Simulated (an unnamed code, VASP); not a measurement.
# Two plane-wave programs on CsSi2

```
CELL_PARAMETERS angstrom
0.00000 3.32700 3.32700
3.32700 0.00000 3.32700
3.32700 3.32700 0.00000
ATOMIC_POSITIONS crystal
Cs 0.00000 0.00000 0.00000
Si 0.25000 0.25000 0.25000
Si 0.75000 0.75000 0.75000
```

Alike in both runs: task relaxation of cell and atoms; functional PBE; k mesh 4 × 4 × 4; occupations gaussian, width 0.1 eV; no spin polarisation.

|  | VASP | unnamed code |
| --- | --- | --- |
| version | VASP 6.6.1 | unnamed code |
| potentials or method | VASP PAW PBE potentials, release 64 (Cs_sv, Si), cutoff 600 eV | scalar-relativistic, plane waves, PAW |
| valence electrons in the cell | 17 | 17 |

```csv
,VASP,unnamed code,unnamed code less VASP
"gap on the k mesh at the Fermi level, each at its own relaxed structure (eV)",none,none,-
relaxed volume (Å³/atom),35.55,34.63,-0.920
relaxed length of the cell vector where the two differ most in proportion (Å),5.323,5.277,-0.0463
```

A gap of «none» marks a metal or a gap that the smearing closes.

The k mesh is coarse, so the values compare programs but aren't converged. Spin-orbit coupling is off throughout. Noted on VASP's run: the volume moved by over 15 %.

Time and hardware:

|  | VASP | unnamed code |
| --- | --- | --- |
| wall time | not given | 5.2 s |
| run on | 1 core | 1 thread |
| processor | Intel Xeon Platinum 8488C (Sapphire Rapids) | Arm Neoverse V1 |
| launch command | `mpirun -np 1 vasp_std > vasp.out` | `dft run input.yaml --threads 1 --pin off --max-ram 2560MiB --backend cpu --events-out ev --progress --plain --runs-dir out` |

Each time is that of a single run on a host shared with other jobs, which can slow it. The unnamed code's time covers its whole relaxation, of 5 steps. The unnamed code was a development build. These times show the scale of the cost.
